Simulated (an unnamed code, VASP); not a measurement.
## Two plane-wave programs on Cs4Sb

The input INCAR:

```
SYSTEM = Cs4Sb
  ALGO = Normal
  EDIFF = 1E-7
  EDIFFG = -0.04
  ENCUT = 500
  GGA = PE
  GGA_COMPAT = .False.
  IBRION = 2
  ISIF = 3
  ISMEAR = 0
  LASPH = .True.
  LCHARG = .False.
  LREAL = .False.
  LWAVE = .False.
  NELM = 120
  NELMIN = 4
  NSW = 90
  PREC = Accurate
  SIGMA = 0.1
```

KPOINTS

```
k-points
0
Gamma
  4 4 4
  0 0 0
```

The input POSCAR:

```
Cs4Sb
1.0
   -3.3992013300      3.3992013300      3.3992013300
    3.3992013300     -3.3992013300      3.3992013300
    3.3992013300      3.3992013300     -3.3992013300
Cs Sb
4 1
Direct
    0.5000000000      0.5000000000      0.5000000000
    0.0000000000      0.0000000000      0.5000000000
    0.0000000000      0.5000000000      0.0000000000
    0.5000000000      0.0000000000      0.0000000000
    0.0000000000      0.0000000000      0.0000000000
```

Input for the unnamed code:

```yaml
crystal:
  lattice:
    - [-3.39920133, 3.39920133, 3.39920133]
    - [3.39920133, -3.39920133, 3.39920133]
    - [3.39920133, 3.39920133, -3.39920133]
  atoms:
    - { symbol: Cs, position: [0.5, 0.5, 0.5] }
    - { symbol: Cs, position: [0.0, 0.0, 0.5] }
    - { symbol: Cs, position: [0.0, 0.5, 0.0] }
    - { symbol: Cs, position: [0.5, 0.0, 0.0] }
    - { symbol: Sb, position: [0.0, 0.0, 0.0] }
basis:
  ecutwfc: 420
kpoints:
  mp_grid: { grid: [4, 4, 4] }
hamiltonian:
  xc: pbe
scf:
  occupations: { method: gaussian, width: 0.1 }
  lower_state_search: "off"
output:
  forces: true
  stress: true
  eigenvalues: true
relax:
  adjacent_minimum: "off"
  f_tol: 0.04
  max_steps: 70
  cell: { stress_tol: 0.4 }
```

Alike in both runs: task relaxation of cell and atoms; functional PBE; k mesh 4 × 4 × 4; occupations gaussian, width 0.1 eV; no spin polarisation.

|  | VASP | unnamed code |
| --- | --- | --- |
| version | VASP 6.6.1 | unnamed code |
| potentials or method | VASP PAW PBE potentials, release 64 (Cs_sv, Sb_d_GW), cutoff 500 eV | scalar-relativistic, plane waves, PAW |
| valence electrons in the cell | 51 | 51 |

|  | VASP | unnamed code | unnamed code less VASP |
| --- | --- | --- | --- |
| gap on the k mesh at the Fermi level, each at its own relaxed structure (eV) | none | none | - |
| relaxed volume (Å³/atom) | 78.08 | 77.25 | -0.831 |
| relaxed cell length with the largest relative difference (Å) | 7.975 | 7.946 | -0.0284 |

A gap of «none» marks a metal or a gap that the smearing closes.

Neither program's run includes spin-orbit coupling. Noted on VASP's run: the volume moved by over 15 %.

Cost of the runs:

- unnamed code: 43 s of wall time on 1 thread of an Arm Neoverse V2, started by `dft run input.yaml --threads 1 --pin off --max-ram 2048MiB --backend cpu --events-out ev --progress --plain --runs-dir out`.

Each run was timed once on a shared host, so it is rough. The unnamed code's time covers its whole relaxation, of 11 steps. The unnamed code was a development build. These times show the scale of the cost.
